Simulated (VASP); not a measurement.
Write the native input for VASP 6.6.1 that does the following.

```
Task                   : single point
Functional             : PBEsol
Potentials or basis    : VASP PAW PBE potentials, release 64 (Au, C)
Cutoff                 : 520 eV
k mesh                 : 9 × 9 × 1
Occupations            : gaussian, width 0.1 eV
Spin                   : no spin polarisation
Dipole correction      : yes
Further INCAR settings : ALGO = Normal; EDIFF = 1e-06; NBANDS = 26
```

The structure of Au3C lies in POSCAR:

```
Au3C
1.0
    2.8877312819      0.0000000000      0.0000000000
    0.0000000000      2.8877312819      0.0000000000
    0.0000000000      0.0000000000     19.5329374166
Au C
3 1
Direct
    0.5000000000      0.5000000000      0.2047823077
    0.0000000000      0.0000000000      0.3080165616
    0.5936587748      0.5000000000      0.4187100727
    0.6666666667      1.0000000000      0.4887914492
```

These files were run (other wordings do the same):

INCAR

```
SYSTEM = Au3C
PREC     = Accurate       ! precision mode
ENCUT    = 520            ! plane-wave cutoff, eV
EDIFF    = 1E-6           ! SCF threshold, eV
ISMEAR   = 0              ! smearing method
SIGMA    = 0.1            ! smearing width, eV
LREAL    = .FALSE.        ! projectors in reciprocal space
LASPH    = .TRUE.         ! aspherical terms in the spheres
NELM     = 80             ! most SCF steps
ALGO     = Normal         ! electronic algorithm
ISIF     = 2              ! what is computed and relaxed
LWAVE    = .FALSE.        ! write WAVECAR
LCHARG   = .TRUE.         ! write CHGCAR
LDIPOL   = .TRUE.       
IDIPOL   = 3            
DIPOL    = 0.5 0.5 0.355
GGA      = PS             ! functional
LELF     = .TRUE.         ! ELF
LVHAR    = .TRUE.       
LVACPOTAV= .TRUE.       
NBANDS   = 26             ! bands
```

KPOINTS

```
regular mesh
0
G
  9 9 1
  0 0 0
```

Potentials or basis: VASP PAW PBE potentials, release 64 (Au, C).

Run with:

```console
$ cat potpaw_PBE.64/Au/POTCAR potpaw_PBE.64/C/POTCAR > POTCAR
$ mpirun -np 1 vasp_std > vasp.out
```

Results of the run:

| Quantity | Value |
| --- | --- |
| Largest force | 0.204 eV/Å |
| Band gap on the k mesh | zero (an odd number of electrons rules out a gap without spin polarisation) |

Caveat: the PAW data sets were made with another functional, which shifts forces and pressure a little; spin-orbit coupling is left out, which moves the levels of the heavy elements.

Wall time 3.8 min on 1 thread of AMD EPYC 7R13 Processor (Zen 3), with other jobs on the host, peak memory 0.29 GiB.
